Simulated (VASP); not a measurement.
Runs of VASP 6.6.1 on Rh. The structure is that of space group Fm-3m (No. 225), or close to it. The cells are those of the table. 

```csv
task,cell,k mesh,gap on the mesh (eV),pressure (GPa)
single point,"a = 2.683 Å, angles 60.0°, 1 atom",18 × 18 × 18,none,8.4
single point,"a = 2.789 Å, angles 60.0°, 1 atom",18 × 18 × 18,none,(a)
relaxation of cell and atoms,"relaxed from a = 2.712 Å, angles 60.0°, 1 atom",18 × 18 × 18,none,0.0
single point,"a = 2.655 Å, angles 60.0°, 1 atom",18 × 18 × 18,none,18.5
single point,"a = 2.710 Å, angles 60.0°, 1 atom",20 × 20 × 20,none,0.1
```

Alike in all rows: level PBE; potentials or basis VASP PAW PBE potentials, release 64 (Rh_pv); no spin polarisation; cutoff (eV) 500; smearing gaussian 0.3 eV.

Problem. Fill in the values left out.

Solution. (a) -17.3.

Caveats: so wide a smearing shifts energies and pressures; the cell stands under pressure (at least some runs); the cell stands under tension (at least some runs).

A k mesh can miss the band edges, and the runs leave out spin-orbit coupling on Rh.

A gap of «none» marks levels without a gap at the run's occupations.

Wall time of the runs: PBE single point (4 runs), 20 to 26 s each; PBE cell relaxation, 39 s. They ran on one MPI rank of Intel Xeon (Emerald Rapids) or Intel Xeon 8481C. Launch command: `mpirun -np 1 vasp_std > vasp.out`. This isn't a like-for-like benchmark. The hosts were shared, so the times are rough.
